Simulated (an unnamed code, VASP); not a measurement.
# ReCl in VASP and in the unnamed code

File INCAR:

```
SYSTEM = ReCl
PREC     = Accurate       ! precision mode
ENCUT    = 520            ! plane-wave cutoff, eV
EDIFF    = 1E-6           ! SCF threshold, eV
ISMEAR   = 0              ! smearing method
SIGMA    = 0.1            ! smearing width, eV
LREAL    = .False.        ! projectors in reciprocal space
LASPH    = .True.         ! aspherical terms in the spheres
NELM     = 150            ! most SCF steps
ALGO     = Normal         ! electronic algorithm
ISIF     = 2              ! what is computed and relaxed
LWAVE    = .False.        ! write WAVECAR
LCHARG   = .False.        ! write CHGCAR
ISPIN    = 2              ! spin polarisation
MAGMOM   = 1 1 0 0        ! initial moments
LORBIT   = 11             ! projections on sites
LMAXMIX  = 4              ! l up to which the mixer works
GGA      = PE             ! functional
NBANDS   = 26             ! bands
```

The input KPOINTS:

```
regular mesh
0
Gamma
  4 4 4
  0 0 0
```

POSCAR

```
ReCl
1.0
    4.0490516786      0.0000000000      0.0000000000
    0.0000000000      4.0490516786      0.0000000000
    0.0000000000      0.0000000000      5.1163288874
Re Cl
2 2
Direct
    0.0000000000      0.5000000000      0.2351000000
    0.5000000000      0.0000000000      0.7649000000
    0.0000000000      0.0000000000      0.0000000000
    0.5000000000      0.5000000000      0.0000000000
```

Input for the unnamed code:

```yaml
crystal:
  lattice:
    - [4.0490516786, 0.0, 0.0]
    - [0.0, 4.0490516786, 0.0]
    - [0.0, 0.0, 5.1163288874]
  atoms:
    - { symbol: Re, position: [0.0, 0.5, 0.2351], spin: 1.0 }
    - { symbol: Re, position: [0.5, 0.0, 0.7649], spin: 1.0 }
    - { symbol: Cl, position: [0.0, 0.0, 0.0] }
    - { symbol: Cl, position: [0.5, 0.5, 0.0] }
basis:
  ecutwfc: 420
kpoints:
  mp_grid: { grid: [4, 4, 4] }
hamiltonian:
  xc: pbe
scf:
  occupations: { method: gaussian, width: 0.1 }
  lower_state_search: "off"
output:
  forces: true
  stress: true
  eigenvalues: true
  populations: true
magnetization:
  spin_polarized: true
```

Alike in both runs: task single point; functional PBE; k mesh 4 × 4 × 4; occupations gaussian, width 0.1 eV; collinear spin.

```csv
,VASP,unnamed code
version,VASP 6.6.1,unnamed code
potentials or method,"VASP PAW PBE potentials, release 64 (Re, Cl)","scalar-relativistic, plane waves, PAW"
plane-wave cutoff (eV),520,420
valence electrons in the cell,28,44
```

VASP gave:

- gap on the k mesh at the Fermi level (eV): none
- pressure (GPa): -3.8
- traceless stress, the component that is largest in VASP (GPa): -5.47
- rms of the force components (eV/Å): 0.576
- net moment per atom (μB): 0.00

Problem. Estimate the unnamed code's values.

Solution. gap on the k mesh at the Fermi level (eV): none; pressure (GPa): -4.7; traceless stress, the component that is largest in VASP (GPa): -5.30; rms of the force components (eV/Å): 0.512; net moment per atom (μB): 0.00.

Atom by atom the forces differ by 0.064 eV/Å (rms over components). A gap of «none» marks a metal or a gap that the smearing closes. VASP's potentials hold 28 valence electrons a cell and the unnamed code's 44, so a difference there can come from the potentials and not from the codes. The unnamed code's warnings: seeded moment not kept.

The k mesh is coarse, so the values compare programs but aren't converged. Spin-orbit coupling is off throughout.

Run times:

- unnamed code: 9.8 s of wall time on 1 thread of an Arm Neoverse V1, started by `dft run input.yaml --threads 1 --pin off --max-ram 2560MiB --backend cpu --events-out ev --progress --plain --runs-dir out`.

Each run was timed once on a host shared with other jobs, which can slow it. A time includes anything else that the run computed. The unnamed code was a development build.
